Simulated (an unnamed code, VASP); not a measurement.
## One calculation of CuI, two programs

```
CELL_PARAMETERS angstrom
3.80639 -3.78387 0.00000
3.80639 3.78387 0.00000
0.00000 0.00000 4.39147
ATOMIC_POSITIONS crystal
Cu 0.42044 0.57956 0.75000
Cu 0.57956 0.42044 0.25000
I 0.77004 0.22996 0.75000
I 0.22996 0.77004 0.25000
```

Change from the starting cell: volume scaled by 1.06, PAW files.

Alike in both runs: task electric field gradients; functional LDA; k mesh 5 × 5 × 6; occupations fermi-dirac, width 0.02 eV; no spin polarisation.

```csv
,VASP,unnamed code
version,VASP 6.6.1,unnamed code
potentials or method,"VASP PAW LDA potentials, release 64 (Cu, I)","PAW with the unnamed code's default frozen-core files, scalar-relativistic"
plane-wave cutoff (eV),520,420
valence electrons in the cell,36,72
```

```tsv
	VASP	unnamed code	unnamed code less VASP
gap on the k mesh at the Fermi level (eV)	0.84	0.81	-0.036
pressure (GPa)	-4.6	-4.7	-0.10
traceless stress, the component that is largest in VASP (GPa)	3.27	3.37	+0.100
rms of the force components (eV/Å)	0.325	0.332	+0.0065
size of Vzz on the site where it differs most (V/Å²)	48.1	35.2	-12.86
```

LDA's correlation is that of Perdew and Zunger in VASP and of Perdew and Wang (1992) in the unnamed code. Atom by atom the forces differ by 0.010 eV/Å (rms over components). VASP's potentials hold 36 valence electrons a cell and the unnamed code's 72, so a difference there can come from the potentials and not from the codes.

Spin-orbit coupling is off throughout.

How long it took:

|  | VASP | unnamed code |
| --- | --- | --- |
| wall time | not given | 13 s |
| run on | 1 core | 1 thread |
| processor | Intel Xeon Platinum 8375C (Ice Lake) | Arm Neoverse V2 |
| launch command | `mpirun -np 1 vasp_std > vasp.out` | `dft run input.yaml --threads 1 --pin off --max-ram 6144MiB --backend cpu --events-out ev --progress --plain --runs-dir out` |

Each run was timed once on a host shared with other jobs, which can slow it. A run may also have computed things that aren't shown. The unnamed code was a development build. These times show the scale of the cost.
